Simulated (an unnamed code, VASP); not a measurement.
## Na6BN: VASP beside the unnamed code

File INCAR:

```
SYSTEM = Na6BN
ALGO = Normal
EDIFF = 1E-7
EDIFFG = -0.01
ENCUT = 600
GGA = PE
IBRION = 2
ISIF = 3
ISMEAR = 0
LASPH = .True.
LCHARG = .False.
LREAL = .False.
LWAVE = .False.
NELM = 100
NSW = 100
PREC = Accurate
SIGMA = 0.1
```

File KPOINTS:

```
k-points
0
Gamma
  8 8 8
  0 0 0
```

File POSCAR:

```
Na6BN
1.0
    0.0000000000      5.0041065479      5.0041065479
    5.0041065479      0.0000000000      5.0041065479
    5.0041065479      5.0041065479      0.0000000000
Na B N
6 1 1
Direct
    0.7349548263      0.2650451737      0.7349548263
    0.2650451737      0.2650451737      0.7349548263
    0.2650451737      0.7349548263      0.2650451737
    0.2650451737      0.7349548263      0.7349548263
    0.7349548263      0.2650451737      0.2650451737
    0.7349548263      0.7349548263      0.2650451737
    0.0000000000      0.0000000000      0.0000000000
    0.5000000000      0.5000000000      0.5000000000
```

Input for the unnamed code:

```yaml
crystal:
  lattice:
    - [0.0, 5.0041065479, 5.0041065479]
    - [5.0041065479, 0.0, 5.0041065479]
    - [5.0041065479, 5.0041065479, 0.0]
  atoms:
    - { symbol: Na, position: [0.7349548263, 0.2650451737, 0.7349548263] }
    - { symbol: Na, position: [0.2650451737, 0.2650451737, 0.7349548263] }
    - { symbol: Na, position: [0.2650451737, 0.7349548263, 0.2650451737] }
    - { symbol: Na, position: [0.2650451737, 0.7349548263, 0.7349548263] }
    - { symbol: Na, position: [0.7349548263, 0.2650451737, 0.2650451737] }
    - { symbol: Na, position: [0.7349548263, 0.7349548263, 0.2650451737] }
    - { symbol: B, position: [0.0, 0.0, 0.0] }
    - { symbol: "N", position: [0.5, 0.5, 0.5] }
basis:
  ecutwfc: 420
kpoints:
  mp_grid: { grid: [8, 8, 8] }
hamiltonian:
  xc: pbe
scf:
  occupations: { method: gaussian, width: 0.1 }
output:
  forces: true
  stress: true
  eigenvalues: true
relax:
  adjacent_minimum: "off"
  f_tol: 0.01
  max_steps: 80
  cell: { stress_tol: 0.05 }
```

Change from the starting cell: species swapped into the ZrCrF6 type (Fm-3m, No. 225).

Alike in both runs: task relaxation of cell and atoms; functional PBE; k mesh 8 × 8 × 8; occupations gaussian, width 0.1 eV; no spin polarisation.

|  | VASP | unnamed code |
| --- | --- | --- |
| version | VASP 6.6.1 | unnamed code |
| potentials or method | VASP PAW PBE potentials, release 64 (Na_pv, B, N) | scalar-relativistic, plane waves, PAW |
| plane-wave cutoff (eV) | 600 | 420 |
| valence electrons in the cell | 50 | 62 |

|  | VASP | unnamed code | unnamed code less VASP |
| --- | --- | --- | --- |
| gap on the k mesh at the Fermi level, each at its own relaxed structure (eV) | none | none | - |
| relaxed volume (Å³/atom) | 31.57 | 31.55 | -0.021 |
| relaxed length of the cell vector where the two differ most in proportion (Å) | 7.095 | 7.093 | -0.0016 |

A gap of «none» marks a metal or a gap that the smearing closes. VASP's potentials hold 50 valence electrons a cell and the unnamed code's 62, so a difference there can come from the potentials and not from the codes.

How long it took:

- unnamed code: 30 s of wall time on 1 thread of an AMD EPYC 7R13 (Zen 3), started by `dft run input.yaml --threads 1 --pin off --max-ram 2048MiB --backend cpu --events-out ev --progress --plain --runs-dir out`.

Each time is that of a single run on a host shared with other jobs, which can slow it. The unnamed code's time covers its whole relaxation, of 3 steps. The unnamed code was a development build.
